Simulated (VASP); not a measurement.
# SiO2 (P3_121) in VASP: single point with LDA

Aim: the single point of SiO2 with LDA.

All numbers are computed with VASP 6.6.1; they aren't measurements. Logs are shortened: lines on timing, memory, paths and dates and some standing lists are left out, and cuts for length are marked.

## (1) The cell of the first run

Symmetry: P3_121, No. 152, trigonal system. Conventional cell: a = 5.010 Å, b = 5.010 Å, c = 5.470 Å, α = 90.00°, β = 90.00°, γ = 120.00°. Within 2.1 Å of Si (site symmetry 2) lie 4 O at 1.61 Å. Within 2.1 Å of O (site symmetry 1) lie 2 Si at 1.61 Å.

## (2) Single point, LDA

INCAR reads:

```
PREC = Accurate ; ENCUT = 600
EDIFF = 1E-6 ; ISMEAR = 0
SIGMA = 0.02 ; LREAL = F
LASPH = T ; NELM = 120
ALGO = Normal ; ISIF = 2
LWAVE = F ; LCHARG = F
GGA = CA ; NBANDS = 34
GGA_COMPAT = F
```

KPOINTS reads:

```
Automatic mesh
0
Gamma
  6 6 4
```

POSCAR reads:

```
SiO2
1.0
    5.0099999983      0.0000000000      0.0000000000
   -2.5049999991      4.3387872715      0.0000000000
    0.0000000000      0.0000000000      5.4700000000
Si O
3 6
Direct
    0.5204765694      0.0000000000      0.3333333333
    0.0000000000      0.5204765694      0.6666666667
    0.4795234306      0.4795234306      0.0000000000
    0.4167387515      0.1666319827      0.1330855280
    0.8333680173      0.2501067688      0.4664188613
    0.7498932312      0.5832612485      0.7997521947
    0.1666319827      0.4167387515      0.8669144720
    0.2501067688      0.8333680173      0.5335811387
    0.5832612485      0.7498932312      0.2002478053
```

Potentials or basis: VASP PAW LDA potentials, release 64 (Si, O).

On the command line:

```bash
cat potpaw_LDA.64/Si/POTCAR potpaw_LDA.64/O/POTCAR > POTCAR
mpirun -np 1 vasp_std > vasp.out
```

OUTCAR:

```text
PREC = Accurate
   ENCUT = 600
   EDIFF = 1E-6
   ISMEAR = 0
   LREAL = F
   LASPH = T
   NELM = 120
   ISIF = 2
   GGA = CA

 ion  position               nearest neighbor table
   1  0.520  0.000  0.333-   9 1.61   5 1.61   4 1.61   8 1.61   3 3.10   3 3.10   2 3.10   2 3.10

   2  0.000  0.520  0.667-   6 1.61   8 1.61   7 1.61   5 1.61   3 3.10   3 3.10   1 3.10   1 3.10

   3  0.480  0.480  0.000-   4 1.61   7 1.61   9 1.61   6 1.61   1 3.10   1 3.10   2 3.10   2 3.10

   4  0.417  0.167  0.133-   3 1.61   1 1.61
   5  0.833  0.250  0.466-   1 1.61   2 1.61
   6  0.750  0.583  0.800-   2 1.61   3 1.61
   7  0.167  0.417  0.867-   3 1.61   2 1.61
   8  0.250  0.833  0.534-   2 1.61   1 1.61
   9  0.583  0.750  0.200-   1 1.61   3 1.61

  LATTYP: Found a hexagonal cell.
 ALAT       =     5.0099999983
 C/A-ratio  =     1.0918163676

  Lattice vectors:

 A1 = (   5.0099999983,   0.0000000000,   0.0000000000)
 A2 = (  -2.5049999991,   4.3387872715,   0.0000000000)
 A3 = (   0.0000000000,   0.0000000000,   5.4700000000)

Analysis of symmetry for initial positions (statically):
=====================================================================
 Subroutine PRICEL returns:
 Original cell was already a primitive cell.

 Routine SETGRP: Setting up the symmetry group for a
 hexagonal supercell.

 Subroutine GETGRP returns: Found  6 space group operations
 (whereof  2 operations were pure point group operations)
 out of a pool of 24 trial point group operations.

The static configuration has the point symmetry C_2 .
 The point group associated with its full space group is D_3 .

Analysis of symmetry for dynamics (positions and initial velocities):
=====================================================================
 Subroutine PRICEL returns:
 Original cell was already a primitive cell.

 Routine SETGRP: Setting up the symmetry group for a
 hexagonal supercell.

 Subroutine GETGRP returns: Found  6 space group operations
 (whereof  2 operations were pure point group operations)
 out of a pool of 24 trial point group operations.

The dynamic configuration has the point symmetry C_2 .
 The point group associated with its full space group is D_3 .

 Subroutine INISYM returns: Found  6 space group operations
 (whereof  2 operations are pure point group operations),
 and found     1 'primitive' translations

----------------------------------------------------------------------------------------

                                     Primitive cell

  volume of cell :     118.9032

  direct lattice vectors                    reciprocal lattice vectors
     5.009999998  0.000000000  0.000000000     0.199600798  0.115239575  0.000000000
    -2.504999999  4.338787272  0.000000000     0.000000000  0.230479149  0.000000000
     0.000000000  0.000000000  5.470000000     0.000000000  0.000000000  0.182815356

  length of vectors
     5.009999998  5.009999998  5.470000000     0.230479149  0.230479149  0.182815356

  position of ions in fractional coordinates (direct lattice)
     0.520476569  0.000000000  0.333333333
     1.000000000  0.520476569  0.666666667
     0.479523431  0.479523431  0.000000000
     0.416738751  0.166631983  0.133085528
     0.833368017  0.250106769  0.466418861
     0.749893231  0.583261249  0.799752195
     0.166631983  0.416738751  0.866914472
     0.250106769  0.833368017  0.533581139
     0.583261249  0.749893231  0.200247805

  ion indices of the primitive-cell ions
   primitive index   ion index
                 1           1
                 2           2
                 3           3
                 4           4
                 5           5
                 6           6
                 7           7
                 8           8
                 9           9

----------------------------------------------------------------------------------------

 KPOINTS: Automatic mesh

Automatic generation of k-mesh.
 Grid dimensions read from file:
 generate k-points for:    6    6    4

 Generating k-lattice:

  Cartesian coordinates                     Fractional coordinates (reciprocal lattice)
     0.033266800  0.019206596  0.000000000     0.166666667 -0.000000000  0.000000000
     0.000000000  0.038413192  0.000000000     0.000000000  0.166666667  0.000000000
     0.000000000  0.000000000  0.045703839     0.000000000  0.000000000  0.250000000

  Length of vectors
     0.038413192  0.038413192  0.045703839

  Shift w.r.t. Gamma in fractional coordinates (k-lattice)
     0.000000000  0.000000000  0.000000000

 Subroutine IBZKPT returns following result:
 ===========================================

 Found     24 irreducible k-points:

 Following reciprocal coordinates:
            Coordinates               Weight
  0.000000  0.000000  0.000000      1.000000
  0.166667  0.000000  0.000000      6.000000
  0.333333  0.000000  0.000000      6.000000
  0.500000  0.000000  0.000000      3.000000
  0.166667  0.166667  0.000000      6.000000
  0.333333  0.166667  0.000000     12.000000
[... 16 lines left out ...]
  0.333333  0.166667  0.500000     12.000000
  0.333333  0.333333  0.500000      2.000000
   k-points           NKPTS =     24   k-points in BZ     NKDIM =     24   number of bands    NBANDS=     34
   number of dos      NEDOS =    301   number of ions     NIONS =      9
   total plane-waves  NPLWV =  76800
   dimension x,y,z NGX =    40 NGY =   40 NGZ =   48
   dimension x,y,z NGXF=    80 NGYF=   80 NGZF=   96
   ions per type =               3   6
   NGX,Y,Z   is equivalent  to a cutoff of  13.27, 13.27, 14.59 a.u.
   NGXF,Y,Z  is equivalent  to a cutoff of  26.55, 26.55, 29.18 a.u.
 SYSTEM =  unknown system
   PREC   = accura    normal or accurate (medium, high low for compatibility)
   ISTART =      0    job   : 0-new  1-cont  2-samecut
   ICHARG =      2    charge: 1-file 2-atom 10-const
   ISPIN  =      1    spin polarized calculation?
   LNONCOLLINEAR =      F non collinear calculations
   LSORBIT =      F    spin-orbit coupling
   LASPH  =      T    aspherical Exc in radial PAW
   ENCUT  =  600.0 eV  44.10 Ry    6.64 a.u.  10.01 10.01 10.92*2*pi/ulx,y,z
   NELM   =    120;   NELMIN=  2; NELMDL= -5     # of ELM steps
   EDIFF  = 0.1E-05   stopping-criterion for ELM
   LREAL  =      F    real-space projection
   EDIFFG = 0.1E-04   stopping-criterion for IOM
   NSW    =      0    number of steps for IOM
   IBRION =     -1    ionic relax: 0-MD 1-quasi-New 2-CG
   NFREE  =      0    steps in history (QN), initial steepest desc. (CG)
   ISIF   =      2    stress and relaxation
   ISYM   =      2    0-nonsym 1-usesym 2-fastsym
   POTIM  = 0.5000    time-step for ionic-motion
   TEBEG  =    0.0;   TEEND  =   0.0 temperature during run
   PSTRESS=    0.0 pullay stress
   NELECT =      48.0000    total number of electrons
   NUPDOWN=      -1.0000    fix difference up-down
   EMIN   =  10.00;   EMAX   =-10.00  energy-range for DOS
   EFERMI =   0.00;   METHOD = LEGACY
   ISMEAR =     0;   SIGMA  =   0.02  broadening in eV -4-tet -1-fermi 0-gaus
   EFERMI_NEDOS =   21; number of points for ismear=-14 and -15
   IALGO  =     38    algorithm
   IMIX   =      4    mixing-type and parameters
     AMIX     =   0.40;   BMIX     =  1.00
     AMIX_MAG =   1.60;   BMIX_MAG =  1.00
  volume/ion in A,a.u.               =      13.21        89.16
  Fermi-wavevector in a.u.,A,eV,Ry     =   1.209922  2.286421 19.917728  1.463912
  Thomas-Fermi vector in A             =   2.345485
   LORBIT       =      0    0 simple, 1 ext, 2 COOP (PROOUT), +10 PAW based schemes
   GGA     = CA    functional components
   LHFCALC =     F    Hartree Fock is set to
   AEXX    =    0.0000 exact exchange contribution
   IVDW    =     0    specifies the selected vdW correction
   LEPSILON=     F    determine dielectric tensor
   LRPA    =     F    only Hartree local field effects (RPA)
 non-spin polarized calculation
 Gauss-broadening in eV      SIGMA  =   0.02
  energy-cutoff  :      600.00
  volume of cell :      118.90
 maximum number of plane-waves:      3984
   NGX = 21   NGY = 21   NGZ = 21

 number of electron      47.9999998 magnetization

 Free energy of the ion-electron system (eV)
  ---------------------------------------------------
  ext. energy  EPLUGINS =         0.00000000
  ---------------------------------------------------
  free energy    TOTEN  =       -77.89102285 eV

  energy without entropy =      -77.89102285  energy(sigma->0) =      -77.89102285

 E-fermi :   0.5727     XC(G=0):  -9.5133

 val. band max:        0.4658255345   @ k =   0.5000   0.0000   0.0000
 cond. band min:       6.0520979794   @ k =   0.0000   0.0000   0.0000
 fundamental gap:      5.5862724449
 Fermi energy:         0.5726678940

 k-point     1 :       0.0000    0.0000    0.0000
  band No.  band energies     occupation
      1     -18.6760      2.00000
      2     -17.1430      2.00000
      3     -17.1430      2.00000
      4     -16.5251      2.00000
      5     -16.4572      2.00000
      6     -16.4572      2.00000
[... 26 lines left out ...]
     33      13.1910      0.00000
     34      13.2146      0.00000

 k-point     2 :       0.1667    0.0000    0.0000
  band No.  band energies     occupation
      1     -18.5974      2.00000
      2     -17.2470      2.00000
      3     -17.1340      2.00000
      4     -16.5285      2.00000
      5     -16.4715      2.00000
      6     -16.4659      2.00000
[... 26 lines left out ...]
     33      12.8235      0.00000
     34      13.0075      0.00000

 k-point     3 :       0.3333    0.0000    0.0000
  band No.  band energies     occupation
      1     -18.3862      2.00000
      2     -17.5163      2.00000
      3     -17.1152      2.00000
      4     -16.5306      2.00000
      5     -16.4936      2.00000
      6     -16.4855      2.00000
[... 26 lines left out ...]
     33      12.5837      0.00000
     34      12.7300      0.00000

 k-point     4 :       0.5000    0.0000    0.0000
  band No.  band energies     occupation
      1     -18.2032      2.00000
      2     -17.7304      2.00000
      3     -17.1054      2.00000
      4     -16.5297      2.00000
      5     -16.5013      2.00000
      6     -16.4977      2.00000
[... 26 lines left out ...]
     33      12.0694      0.00000
     34      12.5907      0.00000

 k-point     5 :       0.1667    0.1667    0.0000
  band No.  band energies     occupation
      1     -18.4501      2.00000
      2     -17.4320      2.00000
      3     -17.1272      2.00000
      4     -16.5302      2.00000
      5     -16.4919      2.00000
      6     -16.4755      2.00000
[... 621 lines left out ...]
 k-point    22 :       0.1667    0.1667    0.5000
  band No.  band energies     occupation
      1     -18.1705      2.00000
      2     -17.9796      2.00000
      3     -16.8692      2.00000
      4     -16.5309      2.00000
      5     -16.4765      2.00000
      6     -16.4732      2.00000
[... 26 lines left out ...]
     33      12.0443      0.00000
     34      12.3146      0.00000

 k-point    23 :       0.3333    0.1667    0.5000
  band No.  band energies     occupation
      1     -18.1394      2.00000
      2     -17.7234      2.00000
      3     -17.1988      2.00000
      4     -16.5539      2.00000
      5     -16.4903      2.00000
      6     -16.4847      2.00000
[... 26 lines left out ...]
     33      11.4619      0.00000
     34      11.9119      0.00000

 k-point    24 :       0.3333    0.3333    0.5000
  band No.  band energies     occupation
      1     -18.1245      2.00000
      2     -17.4710      2.00000
      3     -17.4710      2.00000
      4     -16.5641      2.00000
      5     -16.4951      2.00000
      6     -16.4951      2.00000
[... 26 lines left out ...]
     33      11.7177      0.00000
     34      11.7261      0.00000

------------------------ aborting loop because EDIFF is reached ----------------------------------------

  FORCE on cell =-STRESS in cart. coord.  units (eV):
  Direction    XX          YY          ZZ          XY          YZ          ZX
  --------------------------------------------------------------------------------------
  -------------------------------------------------------------------------------------
  Total       -1.4780256     -1.4780256     -1.2290341     -0.0000000      0.0000000      0.0000000
  in kB      -19.9158626    -19.9158626    -16.5607918     -0.0000000      0.0000000      0.0000000
  external PRESSURE =     -18.7975057 kB  Pullay stress =       0.0000000 kB

 VOLUME and BASIS-vectors are now :
 -----------------------------------------------------------------------------
  energy-cutoff  :      600.00
  volume of cell :      118.90
      direct lattice vectors                 reciprocal lattice vectors
     5.009999998  0.000000000  0.000000000     0.199600798  0.115239575  0.000000000
    -2.504999999  4.338787272  0.000000000     0.000000000  0.230479149  0.000000000
     0.000000000  0.000000000  5.470000000     0.000000000  0.000000000  0.182815356

 POSITION                                       TOTAL-FORCE (eV/Angst)
 -----------------------------------------------------------------------------------
      2.60759      0.00000      1.82333         0.013833     -0.000000      0.000000
     -1.30379      2.25824      3.64667        -0.006916      0.011980      0.000000
      1.20121      2.08055      0.00000        -0.006916     -0.011980      0.000000
      1.67045      0.72298      0.72798         0.003552     -0.005695     -0.002351
      3.54866      1.08516      2.55131         0.003156      0.005924     -0.002351
      2.29590      2.53065      4.37464        -0.006708     -0.000229     -0.002351
     -0.20910      1.80814      4.74202        -0.006708      0.000229      0.002351
     -0.83455      3.61581      2.91869         0.003552      0.005695      0.002351
      1.04366      3.25363      1.09536         0.003156     -0.005924      0.002351
 -----------------------------------------------------------------------------------
    total drift:                                0.000000      0.000001     -0.000000

  FREE ENERGIE OF THE ION-ELECTRON SYSTEM (eV)
  ---------------------------------------------------
  free  energy   TOTEN  =       -77.8910228539 eV

  energy  without entropy=      -77.8910228539  energy(sigma->0) =      -77.89102285
```

It took 87 s on 1 thread of Intel Xeon (Emerald Rapids), shared host; peak memory 0.25 GiB.

Results:

- Free energy: -77.8910 eV
- Pressure: -1.9 GPa
- Largest force: 0.014 eV/Å
- Band gap on the k mesh: 5.59 eV (least direct gap 5.97 eV)

Forces on the atoms (eV/Å):
```
Si   0.014  0.000  0.000
Si  -0.007  0.012  0.000
Si  -0.007 -0.012  0.000
O    0.004 -0.006 -0.002
O    0.003  0.006 -0.002
O   -0.007  0.000 -0.002
O   -0.007  0.000  0.002
O    0.004  0.006  0.002
O    0.003 -0.006  0.002
```

Levels at points of the mesh, in eV from the valence-band top:
```csv
k point,band 20,band 21,band 22,band 23,band 24,band 25,band 26,band 27,band 28,band 29
"(0.00, 0.00, 0.00)",-0.96,-0.96,-0.44,-0.38,-0.38,5.59,8.88,8.88,9.12,9.12
"(0.50, 0.00, 0.00)",-1.13,-1.10,-0.88,-0.27,0.00,7.73,8.50,9.38,9.38,9.81
"(0.00, 0.00, 0.50)",-1.69,-1.18,-0.14,-0.09,-0.09,7.47,7.47,8.47,9.47,9.47
"(0.50, 0.00, 0.50)",-1.24,-0.89,-0.76,-0.64,-0.24,8.56,8.99,9.16,9.28,9.71
```

A k mesh can miss the band edges. As with any semilocal functional, this LDA gap is likely too small.
